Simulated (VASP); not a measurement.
# B (R32) in VASP: settings compared

Aim: see how the results for B move with the level of theory and the settings. Levels: PBE, PBE+D3(BJ). Tasks: relaxation of cell and atoms, single point.

Program: VASP 6.6.1. These are calculated values, not measurements. Logs are shortened: lines on timing, memory, paths and dates and some standing lists are left out, and cuts for length are marked.

## (1) The cell of the first run

The structure is trigonal, space group R32 (No. 155). Conventional cell: a = 5.014 Å, b = 5.014 Å, c = 3.591 Å, α = 90.00°, β = 90.00°, γ = 120.00°. B (site symmetry 2) has 4 B at 1.65 to 1.76 Å within 2.2 Å.

The cell was generated, and may not be a known phase.

## (2) Relaxation of cell and atoms, PBE

Contents of INCAR:

```
SYSTEM = B
PREC = Accurate
ENCUT = 600
EDIFF = 1E-6
ISMEAR = 0
SIGMA = 0.1
LREAL = .FALSE.
LASPH = .TRUE.
NELM = 100
ALGO = Normal
ISIF = 3
LWAVE = .FALSE.
LCHARG = .FALSE.
GGA = PE
IBRION = 2
NSW = 100
EDIFFG = -0.01
```

Contents of KPOINTS:

```
regular mesh
0
G
  18 18 18
  0 0 0
```

Contents of POSCAR:

```
B
1.0
    2.5071101807      1.4474807377      1.1970776311
   -2.5071101807      1.4474807377      1.1970776311
    0.0000000000     -2.8949614754      1.1970776311
B
3
Direct
    0.0000000000      0.2020787640      0.7979212360
    0.7979212360      0.0000000000      0.2020787640
    0.2020787640      0.7979212360      0.0000000000
```

Potentials or basis: VASP PAW PBE potentials, release 64 (B).

Run with:

```bash
$ cat potpaw_PBE.64/B/POTCAR > POTCAR
$ mpirun -np 1 vasp_std > vasp.out
```

OUTCAR:

```text
SYSTEM = B
   PREC = Accurate
   ENCUT = 600
   EDIFF = 1E-6
   ISMEAR = 0
   LREAL = .FALSE.
   LASPH = .TRUE.
   NELM = 100
   ISIF = 3
   GGA = PE
   IBRION = 2
   NSW = 100
   EDIFFG = -0.01

 ion  position               nearest neighbor table
   1  0.000  0.202  0.798-   2 1.65   3 1.65   2 1.76   3 1.76
   2  0.798  0.000  0.202-   1 1.65   3 1.65   1 1.76   3 1.76
   3  0.202  0.798  0.000-   2 1.65   1 1.65   2 1.76   1 1.76

  LATTYP: Found a trigonal (rhomboedric) cell.
 ALAT       =     3.1326980064
 COS(alpha) =    -0.2809724079

  Lattice vectors:

 A1 = (   2.5071101807,   1.4474807377,   1.1970776311)
 A2 = (  -2.5071101807,   1.4474807377,   1.1970776311)
 A3 = (   0.0000000000,  -2.8949614754,   1.1970776311)

Analysis of symmetry for initial positions (statically):
=====================================================================
 Subroutine PRICEL returns:
 Original cell was already a primitive cell.

 Routine SETGRP: Setting up the symmetry group for a
 trigonal (rhombohedral) supercell.

 Subroutine GETGRP returns: Found  6 space group operations
 (whereof  6 operations were pure point group operations)
 out of a pool of 12 trial point group operations.

The static configuration has the point symmetry D_3 .

Analysis of symmetry for dynamics (positions and initial velocities):
=====================================================================
 Subroutine PRICEL returns:
 Original cell was already a primitive cell.

 Routine SETGRP: Setting up the symmetry group for a
 trigonal (rhombohedral) supercell.

 Subroutine GETGRP returns: Found  6 space group operations
 (whereof  6 operations were pure point group operations)
 out of a pool of 12 trial point group operations.

The dynamic configuration has the point symmetry D_3 .

 Subroutine INISYM returns: Found  6 space group operations
 (whereof  6 operations are pure point group operations),
 and found     1 'primitive' translations

----------------------------------------------------------------------------------------

                                     Primitive cell

  volume of cell :      26.0651

  direct lattice vectors                    reciprocal lattice vectors
     2.507110181  1.447480738  1.197077631     0.199432799  0.115142580  0.278455904
    -2.507110181  1.447480738  1.197077631    -0.199432799  0.115142580  0.278455904
     0.000000000 -2.894961475  1.197077631     0.000000000 -0.230285160  0.278455904

  length of vectors
     3.132698006  3.132698006  3.132698006     0.361343251  0.361343251  0.361343251

  position of ions in fractional coordinates (direct lattice)
     1.000000000  0.202078764  0.797921236
     0.797921236  1.000000000  0.202078764
     0.202078764  0.797921236  0.000000000

  ion indices of the primitive-cell ions
   primitive index   ion index
                 1           1
                 2           2
                 3           3

----------------------------------------------------------------------------------------

 KPOINTS: regular mesh

Automatic generation of k-mesh.
 Grid dimensions read from file:
 generate k-points for:   18   18   18

 Generating k-lattice:

  Cartesian coordinates                     Fractional coordinates (reciprocal lattice)
     0.011079600  0.006396810  0.015469772     0.055555556  0.000000000  0.000000000
    -0.011079600  0.006396810  0.015469772     0.000000000  0.055555556  0.000000000
     0.000000000 -0.012793620  0.015469772     0.000000000  0.000000000  0.055555556

  Length of vectors
     0.020074625  0.020074625  0.020074625

  Shift w.r.t. Gamma in fractional coordinates (k-lattice)
     0.000000000  0.000000000  0.000000000

 Subroutine IBZKPT returns following result:
 ===========================================

 Found    580 irreducible k-points:

 Following reciprocal coordinates:
            Coordinates               Weight
  0.000000  0.000000  0.000000      1.000000
  0.055556  0.000000 -0.000000      6.000000
  0.111111  0.000000 -0.000000      6.000000
  0.166667 -0.000000  0.000000      6.000000
  0.222222  0.000000  0.000000      6.000000
  0.277778  0.000000  0.000000      6.000000
[... 16 lines left out ...]
 -0.277778  0.055556  0.000000     12.000000
 -0.222222  0.055556  0.000000     12.000000
 [... further k-points ...]
   k-points           NKPTS =    580   k-points in BZ     NKDIM =    580   number of bands    NBANDS=      8
   number of dos      NEDOS =    301   number of ions     NIONS =      3
   total plane-waves  NPLWV =  21952
   dimension x,y,z NGX =    28 NGY =   28 NGZ =   28
   dimension x,y,z NGXF=    56 NGYF=   56 NGZF=   56
   ions per type =               3
   NGX,Y,Z   is equivalent  to a cutoff of  14.86, 14.86, 14.86 a.u.
   NGXF,Y,Z  is equivalent  to a cutoff of  29.72, 29.72, 29.72 a.u.
 SYSTEM =  B
   PREC   = accura    normal or accurate (medium, high low for compatibility)
   ISTART =      0    job   : 0-new  1-cont  2-samecut
   ICHARG =      2    charge: 1-file 2-atom 10-const
   ISPIN  =      1    spin polarized calculation?
   LNONCOLLINEAR =      F non collinear calculations
   LSORBIT =      F    spin-orbit coupling
   LASPH  =      T    aspherical Exc in radial PAW
   ENCUT  =  600.0 eV  44.10 Ry    6.64 a.u.   6.26  6.26  6.26*2*pi/ulx,y,z
   NELM   =    100;   NELMIN=  2; NELMDL= -5     # of ELM steps
   EDIFF  = 0.1E-05   stopping-criterion for ELM
   LREAL  =      F    real-space projection
   EDIFFG = -.1E-01   stopping-criterion for IOM
   NSW    =    100    number of steps for IOM
   IBRION =      2    ionic relax: 0-MD 1-quasi-New 2-CG
   NFREE  =      1    steps in history (QN), initial steepest desc. (CG)
   ISIF   =      3    stress and relaxation
   ISYM   =      2    0-nonsym 1-usesym 2-fastsym
   POTIM  = 0.5000    time-step for ionic-motion
   TEBEG  =    0.0;   TEEND  =   0.0 temperature during run
   PSTRESS=    0.0 pullay stress
   NELECT =       9.0000    total number of electrons
   NUPDOWN=      -1.0000    fix difference up-down
   EMIN   =  10.00;   EMAX   =-10.00  energy-range for DOS
   EFERMI =   0.00;   METHOD = LEGACY
   ISMEAR =     0;   SIGMA  =   0.10  broadening in eV -4-tet -1-fermi 0-gaus
   EFERMI_NEDOS =   21; number of points for ismear=-14 and -15
   IALGO  =     38    algorithm
   IMIX   =      4    mixing-type and parameters
     AMIX     =   0.40;   BMIX     =  1.00
     AMIX_MAG =   1.60;   BMIX_MAG =  1.00
  volume/ion in A,a.u.               =       8.69        58.63
  Fermi-wavevector in a.u.,A,eV,Ry     =   1.148513  2.170374 17.947187  1.319081
  Thomas-Fermi vector in A             =   2.285187
   LORBIT       =      0    0 simple, 1 ext, 2 COOP (PROOUT), +10 PAW based schemes
   GGA     = PE    functional components
   LHFCALC =     F    Hartree Fock is set to
   AEXX    =    0.0000 exact exchange contribution
   IVDW    =     0    specifies the selected vdW correction
   LEPSILON=     F    determine dielectric tensor
   LRPA    =     F    only Hartree local field effects (RPA)
 conjugate gradient relaxation of ions
 non-spin polarized calculation
 Gauss-broadening in eV      SIGMA  =   0.10
  energy-cutoff  :      600.00
  volume of cell :       26.07
 maximum number of plane-waves:       884
 NGX is ok and might be reduce to    28

--------------------------------------- Ionic step        1  -------------------------------------------

 number of electron       9.0000000 magnetization

 Free energy of the ion-electron system (eV)
  ---------------------------------------------------
  ext. energy  EPLUGINS =         0.00000000
  ---------------------------------------------------
  free energy    TOTEN  =       -18.56806400 eV

  energy without entropy =      -18.56524553  energy(sigma->0) =      -18.56665477

------------------------ aborting loop because EDIFF is reached ----------------------------------------

  FORCE on cell =-STRESS in cart. coord.  units (eV):
  Direction    XX          YY          ZZ          XY          YZ          ZX
  --------------------------------------------------------------------------------------
  -------------------------------------------------------------------------------------
  Total       -0.0801452     -0.0801452      0.1392600     -0.0000000      0.0000000      0.0000000
  in kB       -4.9263826     -4.9263826      8.5600679     -0.0000000      0.0000000      0.0000000
  external PRESSURE =      -0.4308991 kB  Pullay stress =       0.0000000 kB
[... 170 lines left out ...]
  energy  without entropy=      -18.5659667440  energy(sigma->0) =      -18.56742836

--------------------------------------- Ionic step        6  -------------------------------------------

 number of electron       9.0000000 magnetization

 Free energy of the ion-electron system (eV)
  ---------------------------------------------------
  ext. energy  EPLUGINS =         0.00000000
  ---------------------------------------------------
  free energy    TOTEN  =       -18.56892002 eV

  energy without entropy =      -18.56599411  energy(sigma->0) =      -18.56745707

 E-fermi :   4.4848     XC(G=0): -10.7728

 val. band max:        4.4802922836   @ k =   0.3889   0.3333   0.2222
 cond. band min:       4.4925169077   @ k =  -0.2778   0.5000   0.1667
 fundamental gap:      0.0122246242
 Fermi energy:         4.4848373540

 k-point     1 :       0.0000    0.0000    0.0000
  band No.  band energies     occupation
      1      -9.5212      2.00000
      2       0.8842      2.00000
      3       2.6808      2.00000
      4       2.6808      2.00000
      5       5.6685      0.00000
      6       5.6685      0.00000
      7       6.8576      0.00000
      8      12.6959      0.00000
[... 243 lines left out ...]
 k-point    24 :      -0.2222    0.0556    0.0000
  band No.  band energies     occupation
      1      -8.9090      2.00000
      2      -0.6788      2.00000
      3       1.1158      2.00000
      4       2.4622      2.00000
      5       5.6467      0.00000
      6       6.3834      0.00000
      7       8.0799      0.00000
      8      12.0639      0.00000

 [... further k-points ...]
[... 5 lines left out ...]
  --------------------------------------------------------------------------------------
  -------------------------------------------------------------------------------------
  Total        0.0254828      0.0254828      0.0269784     -0.0000000      0.0000000      0.0000000
  in kB        1.5650975      1.5650975      1.6569559     -0.0000000      0.0000000      0.0000000
  external PRESSURE =       1.5957170 kB  Pullay stress =       0.0000000 kB
[... 18 lines left out ...]
  FREE ENERGIE OF THE ION-ELECTRON SYSTEM (eV)
  ---------------------------------------------------
  free  energy   TOTEN  =       -18.5689200221 eV

  energy  without entropy=      -18.5659941079  energy(sigma->0) =      -18.56745707

 reached required accuracy - stopping structural energy minimisation
```

Wall time 4.8 min (1 thread of Intel Xeon Platinum 8488C (Sapphire Rapids), shared host); peak memory 0.24 GiB.

What came out:

```
Free energy                           : -18.5689 eV
Relaxed volume                        : 8.70 Å³/atom
Relaxed cell                          : a = 3.127 Å, b = 3.127 Å, c = 3.127 Å, α = 106.06°, β = 106.06°, γ = 106.06°
Space group after relaxing (to 0.1 Å) : R32 (No. 155)
Energy gained by relaxing             : 0.3 meV/atom
Ionic steps                           : 6
Pressure after relaxing               : 0.2 GPa
Band gap on the k mesh                : zero (an odd number of electrons rules out a gap without spin polarisation)
```

Forces in eV/Å, atoms in the order of the input:
```
B    0.001 -0.002  0.000
B    0.001  0.002  0.000
B   -0.002  0.000  0.000
```

Step by step:
```csv
step,energy change (eV),largest force (eV/Å),pressure (GPa),volume (Å³)
1,0.0000,0.0005,-0.04,26.07
2,-0.0004,0.0483,0.08,26.06
3,-0.0004,0.0792,0.16,26.05
4,-0.0006,0.0576,0.20,26.05
5,-0.0008,0.0041,0.30,26.06
6,-0.0009,0.0022,0.16,26.09
```

Final structure:
```
B
1.0
     2.49822    1.44235    1.20660
    -2.49822    1.44235    1.20660
     0.00000   -2.88470    1.20660
B
3
Direct
  0.00000 0.20276 0.79724
  0.79724 0.00000 0.20276
  0.20276 0.79724 0.00000
```

Caveat: an odd number of electrons without spin polarisation forces a metal; a magnetic or distorted state may lie lower.

[end of part 1 of 2]
